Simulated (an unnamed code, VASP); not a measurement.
Ag: VASP beside the unnamed code

INCAR

```
ALGO = Fast
EDIFF = 1E-6
EDIFFG = -0.001
ENCUT = 600
GGA = PE
IBRION = 2
ISIF = 3
ISMEAR = -1
LASPH = True
LCHARG = False
LREAL = False
LWAVE = False
NELM = 60
NSW = 80
PREC = Accurate
SIGMA = 0.15
```

Contents of KPOINTS:

```
k-points
0
Gamma
  20 20 20
```

File POSCAR:

```
Ag
1.0
    0.0000000000      2.0735892913      2.0735892913
    2.0735892913      0.0000000000      2.0735892913
    2.0735892913      2.0735892913      0.0000000000
Ag
1
Direct
    0.0000000000      0.0000000000      0.0000000000
```

Input for the unnamed code:

```yaml
crystal:
  lattice:
    - [0.0, 2.0735892913, 2.0735892913]
    - [2.0735892913, 0.0, 2.0735892913]
    - [2.0735892913, 2.0735892913, 0.0]
  atoms:
    - { symbol: Ag, position: [0.0, 0.0, 0.0] }
basis:
  ecutwfc: 420
kpoints:
  mp_grid: { grid: [20, 20, 20] }
hamiltonian:
  xc: pbe
scf:
  occupations: { method: fermi_dirac, width: 0.15 }
output:
  forces: true
  stress: true
  eigenvalues: true
  write_density: true
  write_potential: true
  elf: true
  volumetric_format: npy
relax:
  adjacent_minimum: "off"
  f_tol: 0.001
  max_steps: 60
  cell: { stress_tol: 0.01 }
```

Alike in both runs: task relaxation of cell and atoms; functional PBE; k mesh 20 × 20 × 20; occupations fermi-dirac, width 0.15 eV; no spin polarisation.

|  | VASP | unnamed code |
| --- | --- | --- |
| version | VASP 6.6.1 | unnamed code |
| potentials or method | VASP PAW PBE potentials, release 64 (Ag) | scalar-relativistic, plane waves, PAW |
| plane-wave cutoff (eV) | 600 | 420 |
| valence electrons in the cell | 11 | 19 |

```tsv
	VASP	unnamed code	unnamed code less VASP
gap on the k mesh at the Fermi level, each at its own relaxed structure (eV)	none	none	-
relaxed volume (Å³/atom)	17.83	17.85	+0.015
relaxed length of the cell vector where the two differ most in proportion (Å)	2.932	2.933	+0.0008
```

A gap of «none» marks a metal or a gap that the smearing closes. VASP's potentials hold 11 valence electrons a cell and the unnamed code's 19, so a difference there can come from the potentials and not from the codes.

Noted on VASP's run: the relaxation stopped at its first step, so nothing moved.

Cost of the runs:

- unnamed code: 14 s of wall time on 1 thread (processor not recorded), started by `dft run input.yaml --threads 1 --pin off --max-ram 2560MiB --backend cpu --events-out ev --progress --plain --runs-dir out`.

Each run was timed once on a host shared with other jobs, which can slow it. The unnamed code's time covers its whole relaxation, of 4 steps. The unnamed code was a development build.
